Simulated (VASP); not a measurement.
The system is B5Ru.

```
B Ru
1.0
     2.80707    0.00000    0.00000
    -1.40353    2.43099    0.00000
     0.00000    0.00000    6.31099
B Ru
5 1
Direct
  0.33333 0.66667 0.74696
  0.66667 0.33333 0.74696
  0.66667 0.33333 0.25304
  0.33333 0.66667 0.25304
  0.00000 0.00000 0.50000
  0.00000 0.00000 0.00000
```

The cell was generated, and may not be a known phase.

| Item | Value |
| --- | --- |
| Program | VASP 6.6.1 |
| Task | relaxation of cell and atoms |
| Functional | PBE |
| Potentials or basis | VASP PAW PBE potentials, release 64 (B, Ru_pv) |
| Cutoff | 500 eV |
| k mesh | 6 × 6 × 4 |
| Occupations | gaussian, width 0.1 eV |
| Spin | no spin polarisation |

At the start: pressure 39.9 GPa; volume 7.18 Å³/atom.

Q: How do energy, volume and symmetry change on relaxing?

A: Over 10 steps the energy falls by 205.5 meV/atom and the volume is 7.73 Å³/atom (+7.7 %); space group P6/mmm (No. 191, to 0.1 Å) before and after.

The path:
```csv
step,energy change (eV),largest force (eV/Å),pressure (GPa),volume (Å³)
1,0.0000,2.0840,39.91,43.07
2,-0.2582,0.0693,-28.78,55.15
3,-0.9264,0.8551,-5.60,49.06
4,-0.9269,0.8799,-4.79,48.91
5,-1.0854,0.6582,-3.51,48.00
6,-1.2274,0.1061,0.39,46.34
7,-1.2282,0.0284,0.96,46.17
8,-1.2283,0.0530,0.78,46.22
9,-1.2322,0.0180,-0.04,46.47
10,-1.2333,0.0284,0.20,46.39
```

Final structure:
```
CELL_PARAMETERS angstrom
2.90826 0.00000 0.00000
-1.45413 2.51863 0.00000
0.00000 0.00000 6.33313
ATOMIC_POSITIONS crystal
B 0.33333 0.66667 0.71765
B 0.66667 0.33333 0.71765
B 0.66667 0.33333 0.28235
B 0.33333 0.66667 0.28235
B 0.00000 0.00000 0.50000
Ru 0.00000 0.00000 0.00000
```

Caveat: the k points lie up to 0.42 Å⁻¹ apart in the final cell, too coarse for converged energies and pressures of a metal; an odd number of electrons without spin polarisation forces a metal; a magnetic or distorted state may lie lower.

Cost: the PBE cell relaxation behind this (6 atoms in its input) needed 4.1 min on one MPI rank of Intel Xeon 8481C. Launch command: `mpirun -np 1 vasp_std > vasp.out`. The host was shared, so the time is rough.
